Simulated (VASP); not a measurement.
# Pt (P6_3/mmc) in VASP: further runs

The runs below take Pt through single point, with r2SCAN.

Everything below comes from runs of VASP 6.6.1. Logs are shortened: lines on timing, memory, paths and dates and some standing lists are left out, and cuts for length are marked.

## Step 1: The cell of the first run

The structure is hexagonal, space group P6_3/mmc (No. 194). The conventional cell has a = 2.692 Å, b = 2.692 Å, c = 4.765 Å, α = 90.00°, β = 90.00°, γ = 120.00°. Pt (site symmetry -6m2) has 12 Pt at 2.69 to 2.84 Å within 3.5 Å.

This isn't the form of Pt at room conditions, which is fcc.

## Step 2: Single point, r2SCAN (strain -0.015 along x and y, +0.000 along z)

Input file POSCAR:

```
Pt
1.0
    2.6919747748      0.0000000000      0.0000000000
   -1.3459873874      2.3313185413      0.0000000000
    0.0000000000      0.0000000000      4.7653532631
Pt
2
Direct
    0.6666666667      0.3333333333      0.7500000000
    0.3333333333      0.6666666667      0.2500000000
```

Input file INCAR.step1:

```
ALGO = Normal ; EDIFF = 1E-4
ENCUT = 520 ; GGA = PE
ISMEAR = 0 ; LASPH = T
LCHARG = F ; LREAL = F
LWAVE = T ; NBANDS = 17
NELM = 60 ; PREC = Accurate
SIGMA = 0.15
```

Input file INCAR.step2:

```
ALGO = Normal ; EDIFF = 1E-6
ENCUT = 520 ; ISIF = 2
ISMEAR = 0 ; ISTART = 1
LASPH = T ; LCHARG = T
LELF = T ; LMIXTAU = T
LREAL = F ; LVHAR = T
LWAVE = F ; METAGGA = R2SCAN
NBANDS = 17 ; NELM = 60
PREC = Accurate ; SIGMA = 0.15
```

Input file KPOINTS:

```
k-points
0
Gamma
  24 24 12
```

Potentials or basis: VASP PAW PBE potentials, release 64 (Pt).

The run is started by

```bash
> cat potpaw_PBE.64/Pt/POTCAR > POTCAR
> cp INCAR.step1 INCAR
> mpirun -np 1 vasp_std > vasp.out
> cp INCAR.step2 INCAR
> mpirun -np 1 vasp_std > vasp.out
```

OUTCAR:

```text
EDIFF = 1E-6
   ENCUT = 520
   ISIF = 2
   ISMEAR = 0
   ISTART = 1
   LASPH = T
   LREAL = F
   METAGGA = R2SCAN
   NELM = 60
   PREC = Accurate

 ion  position               nearest neighbor table
   1  0.667  0.333  0.750-   2 2.84   2 2.84   2 2.84   2 2.84   2 2.84   2 2.84
   2  0.333  0.667  0.250-   1 2.84   1 2.84   1 2.84   1 2.84   1 2.84   1 2.84

  LATTYP: Found a hexagonal cell.
 ALAT       =     2.6919747748
 C/A-ratio  =     1.7702072500

  Lattice vectors:

 A1 = (   2.6919747748,   0.0000000000,   0.0000000000)
 A2 = (  -1.3459873874,   2.3313185413,   0.0000000000)
 A3 = (   0.0000000000,   0.0000000000,   4.7653532631)

Analysis of symmetry for initial positions (statically):
=====================================================================
 Subroutine PRICEL returns:
 Original cell was already a primitive cell.

 Routine SETGRP: Setting up the symmetry group for a
 hexagonal supercell.

 Subroutine GETGRP returns: Found 24 space group operations
 (whereof 12 operations were pure point group operations)
 out of a pool of 24 trial point group operations.

The static configuration has the point symmetry D_3d.
 The point group associated with its full space group is D_6h.

Analysis of symmetry for dynamics (positions and initial velocities):
=====================================================================
 Subroutine PRICEL returns:
 Original cell was already a primitive cell.

 Routine SETGRP: Setting up the symmetry group for a
 hexagonal supercell.

 Subroutine GETGRP returns: Found 24 space group operations
 (whereof 12 operations were pure point group operations)
 out of a pool of 24 trial point group operations.

The dynamic configuration has the point symmetry D_3d.
 The point group associated with its full space group is D_6h.

 Subroutine INISYM returns: Found 24 space group operations
 (whereof 12 operations are pure point group operations),
 and found     1 'primitive' translations

----------------------------------------------------------------------------------------

                                     Primitive cell

  volume of cell :      29.9066

  direct lattice vectors                    reciprocal lattice vectors
     2.691974775  0.000000000  0.000000000     0.371474506  0.214470906  0.000000000
    -1.345987387  2.331318541  0.000000000     0.000000000  0.428941812  0.000000000
     0.000000000  0.000000000  4.765353263     0.000000000  0.000000000  0.209848031

  length of vectors
     2.691974775  2.691974775  4.765353263     0.428941812  0.428941812  0.209848031

  position of ions in fractional coordinates (direct lattice)
     0.666666667  0.333333333  0.750000000
     0.333333333  0.666666667  0.250000000

  ion indices of the primitive-cell ions
   primitive index   ion index
                 1           1
                 2           2

----------------------------------------------------------------------------------------

 KPOINTS: k-points

Automatic generation of k-mesh.
 Grid dimensions read from file:
 generate k-points for:   24   24   12

 Generating k-lattice:

  Cartesian coordinates                     Fractional coordinates (reciprocal lattice)
     0.015478104  0.008936288  0.000000000     0.041666667 -0.000000000  0.000000000
     0.000000000  0.017872576  0.000000000     0.000000000  0.041666667  0.000000000
     0.000000000  0.000000000  0.017487336     0.000000000  0.000000000  0.083333333

  Length of vectors
     0.017872576  0.017872576  0.017487336

  Shift w.r.t. Gamma in fractional coordinates (k-lattice)
     0.000000000  0.000000000  0.000000000

 Subroutine IBZKPT returns following result:
 ===========================================

 Found    427 irreducible k-points:

 Following reciprocal coordinates:
            Coordinates               Weight
  0.000000  0.000000  0.000000      1.000000
  0.041667  0.000000  0.000000      6.000000
  0.083333  0.000000  0.000000      6.000000
  0.125000  0.000000  0.000000      6.000000
  0.166667  0.000000  0.000000      6.000000
  0.208333  0.000000  0.000000      6.000000
[... 16 lines left out ...]
  0.416667  0.041667  0.000000     12.000000
  0.458333  0.041667  0.000000     12.000000
 [... further k-points ...]
   k-points           NKPTS =    427   k-points in BZ     NKDIM =    427   number of bands    NBANDS=     17
   number of dos      NEDOS =    301   number of ions     NIONS =      2
   total plane-waves  NPLWV =  14400
   dimension x,y,z NGX =    20 NGY =   20 NGZ =   36
   dimension x,y,z NGXF=    40 NGYF=   40 NGZF=   72
   ions per type =               2
   NGX,Y,Z   is equivalent  to a cutoff of  12.35, 12.35, 12.56 a.u.
   NGXF,Y,Z  is equivalent  to a cutoff of  24.70, 24.70, 25.12 a.u.
 SYSTEM =  unknown system
   PREC   = accura    normal or accurate (medium, high low for compatibility)
   ISTART =      1    job   : 0-new  1-cont  2-samecut
   ICHARG =      0    charge: 1-file 2-atom 10-const
   ISPIN  =      1    spin polarized calculation?
   LNONCOLLINEAR =      F non collinear calculations
   LSORBIT =      F    spin-orbit coupling
   LASPH  =      T    aspherical Exc in radial PAW
   ENCUT  =  520.0 eV  38.22 Ry    6.18 a.u.   5.01  5.01  8.86*2*pi/ulx,y,z
   NELM   =     60;   NELMIN=  2; NELMDL=  0     # of ELM steps
   EDIFF  = 0.1E-05   stopping-criterion for ELM
   LREAL  =      F    real-space projection
   EDIFFG = 0.1E-04   stopping-criterion for IOM
   NSW    =      0    number of steps for IOM
   IBRION =     -1    ionic relax: 0-MD 1-quasi-New 2-CG
   NFREE  =      0    steps in history (QN), initial steepest desc. (CG)
   ISIF   =      2    stress and relaxation
   ISYM   =      2    0-nonsym 1-usesym 2-fastsym
   POTIM  = 0.5000    time-step for ionic-motion
   TEBEG  =    0.0;   TEEND  =   0.0 temperature during run
   PSTRESS=    0.0 pullay stress
   NELECT =      20.0000    total number of electrons
   NUPDOWN=      -1.0000    fix difference up-down
   EMIN   =  10.00;   EMAX   =-10.00  energy-range for DOS
   EFERMI =   0.00;   METHOD = LEGACY
   ISMEAR =     0;   SIGMA  =   0.15  broadening in eV -4-tet -1-fermi 0-gaus
   EFERMI_NEDOS =   21; number of points for ismear=-14 and -15
   IALGO  =     38    algorithm
   IMIX   =      4    mixing-type and parameters
     AMIX     =   0.40;   BMIX     =  1.00
     AMIX_MAG =   1.60;   BMIX_MAG =  1.00
  volume/ion in A,a.u.               =      14.95       100.91
  Fermi-wavevector in a.u.,A,eV,Ry     =   1.431624  2.705377 27.885778  2.049547
  Thomas-Fermi vector in A             =   2.551340
   LORBIT       =      0    0 simple, 1 ext, 2 COOP (PROOUT), +10 PAW based schemes
   METAGGA = R2SCAN    functional components
   LHFCALC =     F    Hartree Fock is set to
   AEXX    =    0.0000 exact exchange contribution
   IVDW    =     0    specifies the selected vdW correction
   LEPSILON=     F    determine dielectric tensor
   LRPA    =     F    only Hartree local field effects (RPA)
 non-spin polarized calculation
 Gauss-broadening in eV      SIGMA  =   0.15
  energy-cutoff  :      520.00
  volume of cell :       29.91
 maximum number of plane-waves:       831
 NGX is ok and might be reduce to    20

 number of electron      20.0000005 magnetization

 Free energy of the ion-electron system (eV)
  ---------------------------------------------------
  ext. energy  EPLUGINS =         0.00000000
  ---------------------------------------------------
  free energy    TOTEN  =      -102.85729401 eV

  energy without entropy =     -102.82488827  energy(sigma->0) =     -102.84109114

 E-fermi :  11.1427     XC(G=0): -14.6795

 val. band max:       11.1407474366   @ k =   0.3333   0.1667   0.5000
 cond. band min:      11.1433717706   @ k =   0.3333   0.2500   0.2500
 fundamental gap:      0.0026243340
 Fermi energy:        11.1427221178

 k-point     1 :       0.0000    0.0000    0.0000
  band No.  band energies     occupation
      1       0.5824      2.00000
      2       3.2121      2.00000
      3       6.5715      2.00000
      4       7.2706      2.00000
      5       7.2706      2.00000
      6       7.6478      2.00000
[... 9 lines left out ...]
     16      29.3346      0.00000
     17      34.1699      0.00000

 k-point     2 :       0.0417    0.0000    0.0000
  band No.  band energies     occupation
      1       0.6538      2.00000
      2       3.2799      2.00000
      3       6.5791      2.00000
      4       7.2520      2.00000
      5       7.3264      2.00000
      6       7.6091      2.00000
[... 9 lines left out ...]
     16      29.4467      0.00000
     17      33.6912      0.00000

 k-point     3 :       0.0833    0.0000    0.0000
  band No.  band energies     occupation
      1       0.8646      2.00000
      2       3.4767      2.00000
      3       6.5770      2.00000
      4       7.2240      2.00000
      5       7.4925      2.00000
      6       7.5084      2.00000
[... 9 lines left out ...]
     16      29.7341      0.00000
     17      32.6720      0.00000

 k-point     4 :       0.1250    0.0000    0.0000
  band No.  band energies     occupation
      1       1.2045      2.00000
      2       3.7800      2.00000
      3       6.5140      2.00000
      4       7.1900      2.00000
      5       7.4485      2.00000
      6       7.7643      2.00000
[... 9 lines left out ...]
     16      29.9613      0.00000
     17      31.8388      0.00000
[... 343 lines left out ...]
      1       3.9450      2.00000
      2       4.1958      2.00000
      3       5.0319      2.00000
      4       7.2340      2.00000
      5       7.3742      2.00000
      6       7.8408      2.00000
[... 9 lines left out ...]
     16      25.6053      0.00000
     17      26.1285      0.00000

 k-point    23 :       0.4167    0.0417    0.0000
  band No.  band energies     occupation
      1       3.9649      2.00000
      2       4.1149      2.00000
      3       4.8619      2.00000
      4       7.2772      2.00000
      5       7.5749      2.00000
      6       7.7460      2.00000
[... 9 lines left out ...]
     16      24.6939      0.00000
     17      25.7127      0.00000

 k-point    24 :       0.4583    0.0417    0.0000
  band No.  band energies     occupation
      1       3.9414      2.00000
      2       4.0913      2.00000
      3       4.7766      2.00000
      4       7.2277      2.00000
      5       7.6978      2.00000
      6       7.8034      2.00000
[... 9 lines left out ...]
     16      24.3065      0.00000
     17      25.4692      0.00000

 [... further k-points ...]

------------------------ aborting loop because EDIFF is reached ----------------------------------------

  FORCE on cell =-STRESS in cart. coord.  units (eV):
  Direction    XX          YY          ZZ          XY          YZ          ZX
  --------------------------------------------------------------------------------------
  -------------------------------------------------------------------------------------
  Total        2.3342036      2.3342036      1.0920407     -0.0000000      0.0000000      0.0000000
  in kB      125.0493989    125.0493989     58.5034784     -0.0000000      0.0000000      0.0000000
  external PRESSURE =     102.8674254 kB  Pullay stress =       0.0000000 kB

 VOLUME and BASIS-vectors are now :
 -----------------------------------------------------------------------------
  energy-cutoff  :      520.00
  volume of cell :       29.91
      direct lattice vectors                 reciprocal lattice vectors
     2.691974775  0.000000000  0.000000000     0.371474506  0.214470906  0.000000000
    -1.345987387  2.331318541  0.000000000     0.000000000  0.428941812  0.000000000
     0.000000000  0.000000000  4.765353263     0.000000000  0.000000000  0.209848031

 POSITION                                       TOTAL-FORCE (eV/Angst)
 -----------------------------------------------------------------------------------
      1.34599      0.77711      3.57401         0.000000     -0.000000      0.000000
     -0.00000      1.55421      1.19134        -0.000000      0.000000      0.000000
 -----------------------------------------------------------------------------------
    total drift:                               -0.000000      0.000000     -0.000000

  FREE ENERGIE OF THE ION-ELECTRON SYSTEM (eV)
  ---------------------------------------------------
  free  energy   TOTEN  =      -102.8572940118 eV

  energy  without entropy=     -102.8248882704  energy(sigma->0) =     -102.84109114
```

Wall time 15 min (1 thread of Intel Xeon 8259CL, shared host); peak memory 0.29 GiB.

Results:

```
Free energy            : -102.8573 eV
Pressure               : 10.3 GPa
Band gap on the k mesh : zero (bands 10 and 11 overlap by 1.56 eV)
```

Stress tensor (GPa, compression positive):
```
12.50  0.00  0.00
 0.00 12.50  0.00
 0.00  0.00  5.85
```

Caveat: the cell differs from its parent crystal (strain -0.015 along x and y, +0.000 along z); the stress differs along the axes, from 6 to 13 GPa; the PAW data sets were made with another functional, which shifts forces and pressure a little; spin-orbit coupling is left out, which moves the levels of the heavy elements.

(Part 1 of 2 ends here.)
